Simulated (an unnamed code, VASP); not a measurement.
# Two plane-wave programs on LiSi4

Contents of INCAR:

```
ALGO     = Normal         # electronic algorithm
EDIFF    = 1E-7           # SCF threshold, eV
EDIFFG   = -0.04          # ionic threshold
ENCUT    = 600            # plane-wave cutoff, eV
GGA      = PE             # functional
IBRION   = 2              # ionic algorithm
ISIF     = 3              # what is computed and relaxed
ISMEAR   = 0              # smearing method
LASPH    = T              # aspherical terms in the spheres
LCHARG   = F              # write CHGCAR
LREAL    = F              # projectors in reciprocal space
LWAVE    = F              # write WAVECAR
NELM     = 60             # most SCF steps
NSW      = 90             # ionic steps
PREC     = Accurate       # precision mode
SIGMA    = 0.1            # smearing width, eV
```

Contents of KPOINTS:

```
k-points
0
Gamma
  6 6 6
```

POSCAR

```
LiSi4
1.0
    1.7285443900     -5.6664892300      0.0000000000
    1.7285443900      5.6664892300      0.0000000000
    0.0000000000      0.0000000000      3.5958592300
Li Si
1 4
Direct
    0.5000000000      0.5000000000      0.0000000000
    0.0940261200      0.9059738800      0.5000000000
    0.9059738800      0.0940261200      0.5000000000
    0.1949989000      0.8050011000      0.0000000000
    0.8050011000      0.1949989000      0.0000000000
```

Input for the unnamed code:

```yaml
crystal:
  lattice:
    - [1.72854439, -5.66648923, 0.0]
    - [1.72854439, 5.66648923, 0.0]
    - [0.0, 0.0, 3.59585923]
  atoms:
    - { symbol: Li, position: [0.5, 0.5, 0.0] }
    - { symbol: Si, position: [0.09402612, 0.90597388, 0.5] }
    - { symbol: Si, position: [0.90597388, 0.09402612, 0.5] }
    - { symbol: Si, position: [0.1949989, 0.8050011, 0.0] }
    - { symbol: Si, position: [0.8050011, 0.1949989, 0.0] }
basis:
  ecutwfc: 420
kpoints:
  mp_grid: { grid: [6, 6, 6] }
hamiltonian:
  xc: pbe
scf:
  occupations: { method: gaussian, width: 0.1 }
  lower_state_search: "off"
output:
  forces: true
  stress: true
  eigenvalues: true
relax:
  adjacent_minimum: "off"
  f_tol: 0.04
  max_steps: 70
  cell: { stress_tol: 0.4 }
```

Alike in both runs: task relaxation of cell and atoms; functional PBE; k mesh 6 × 6 × 6; occupations gaussian, width 0.1 eV; no spin polarisation.

|  | VASP | unnamed code |
| --- | --- | --- |
| version | VASP 6.6.1 | unnamed code |
| potentials or method | VASP PAW PBE potentials, release 64 (Li_sv, Si), cutoff 600 eV | scalar-relativistic, plane waves, PAW |
| valence electrons in the cell | 19 | 19 |

|  | VASP | unnamed code | unnamed code less VASP |
| --- | --- | --- | --- |
| gap on the k mesh at the Fermi level, each at its own relaxed structure (eV) | none | none | - |
| relaxed volume (Å³/atom) | 18.59 | 18.51 | -0.082 |
| relaxed cell length with the largest relative difference (Å) | 6.668 | 6.653 | -0.0146 |

A gap of «none» marks a metal or a gap that the smearing closes.

Noted on VASP's run: the cutoff is short for stress, so the pressure is rough; the volume moved by over 15 %.

Run times:

- unnamed code: 30 s of wall time on 1 thread of an Arm Neoverse V1, started by `dft run input.yaml --threads 1 --pin off --max-ram 2560MiB --backend cpu --events-out ev --progress --plain --runs-dir out`.

Each run was timed once on a host shared with other jobs, which can slow it. The unnamed code's time covers its whole relaxation, of 7 steps. The unnamed code was a development build. These times show the scale of the cost.
